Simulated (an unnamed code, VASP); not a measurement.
CdSe in VASP and in the unnamed code

INCAR

```
SYSTEM = CdSe
PREC = Accurate ; ENCUT = 450
EDIFF = 1E-7 ; ISMEAR = 0
SIGMA = 0.02 ; LREAL = .False.
LASPH = .True. ; NELM = 120
ALGO = Normal ; ISIF = 2
LWAVE = .False. ; LCHARG = .False.
GGA = PS ; IBRION = 2
NSW = 60 ; EDIFFG = -0.002
GGA_COMPAT = .False. ; NELMIN = 4
```

Contents of KPOINTS:

```
Automatic mesh
0
Gamma
  9 9 4
  0 0 0
```

File POSCAR:

```
CdSe
1.0
    4.3152033593      0.0000000000      0.0000000000
   -2.1576016797      3.7370757317      0.0000000000
    0.0000000000      0.0000000000      6.9511811796
Cd Se
2 2
Direct
    0.3333333333      0.6666666667     -0.0012551758
    0.6666666667      0.3333333333      0.4987448242
    0.3333333333      0.6666666667      0.3772551758
    0.6666666667      0.3333333333      0.8772551758
```

Input for the unnamed code:

```yaml
crystal:
  lattice:
    - [4.3152033572, 0.0, 0.0]
    - [-2.1576016786, 3.7370757298, 0.0]
    - [0.0, 0.0, 6.9511811813]
  atoms:
    - { symbol: Cd, position: [0.3333333333, 0.6666666667, -0.0012551752] }
    - { symbol: Cd, position: [0.6666666667, 0.3333333333, 0.4987448248] }
    - { symbol: Se, position: [0.3333333333, 0.6666666667, 0.3772551752] }
    - { symbol: Se, position: [0.6666666667, 0.3333333333, 0.8772551752] }
basis:
  ecutwfc: 600.0
kpoints:
  mp_grid: { grid: [9, 9, 4] }
hamiltonian:
  xc: pbesol
  pseudopotentials: { kind: paw, paw: { folder: soft_1 } }
scf:
  occupations: { method: gaussian, width: 0.02 }
output:
  forces: true
  stress: true
  eigenvalues: true
relax:
  adjacent_minimum: "off"
  f_tol: 0.002
  max_steps: 40
```

Change from the starting cell: strained cell.

Alike in both runs: task relaxation of the atoms; functional PBEsol; k mesh 9 × 9 × 4; occupations gaussian, width 0.02 eV; no spin polarisation.

|  | VASP | unnamed code |
| --- | --- | --- |
| version | VASP 6.6.1 | unnamed code |
| potentials or method | VASP PAW PBE potentials, release 64 (Cd, Se) | scalar-relativistic, plane waves, PAW |
| plane-wave cutoff (eV) | 450 | 600 |
| valence electrons in the cell | 36 | 72 |

```csv
,VASP,unnamed code,unnamed code less VASP
"gap on the k mesh at the Fermi level, each at its own relaxed structure (eV)",0.57,0.57,-0.002
```

VASP's potentials were made for PBE, not for PBEsol, and the unnamed code warns of the same on its side. VASP's potentials hold 36 valence electrons a cell and the unnamed code's 72, so a difference there can come from the potentials and not from the codes. The unnamed code's warnings: stress scf threshold loose.

Time and hardware:

|  | VASP | unnamed code |
| --- | --- | --- |
| wall time | not given | 15 s |
| run on | 1 core | 4 threads |
| processor | Intel Xeon 8259CL | Arm Neoverse V1 |
| launch command | `mpirun -np 1 vasp_std > vasp.out` | `dft run input.yaml --threads 4 --pin off --max-ram 10240MiB --backend cpu --events-out ev --progress --plain --runs-dir out` |

Each time is that of a single run on a shared host, so it is rough. The unnamed code's time covers its whole relaxation, of 2 steps. The unnamed code was a development build. These times show the scale of the cost.
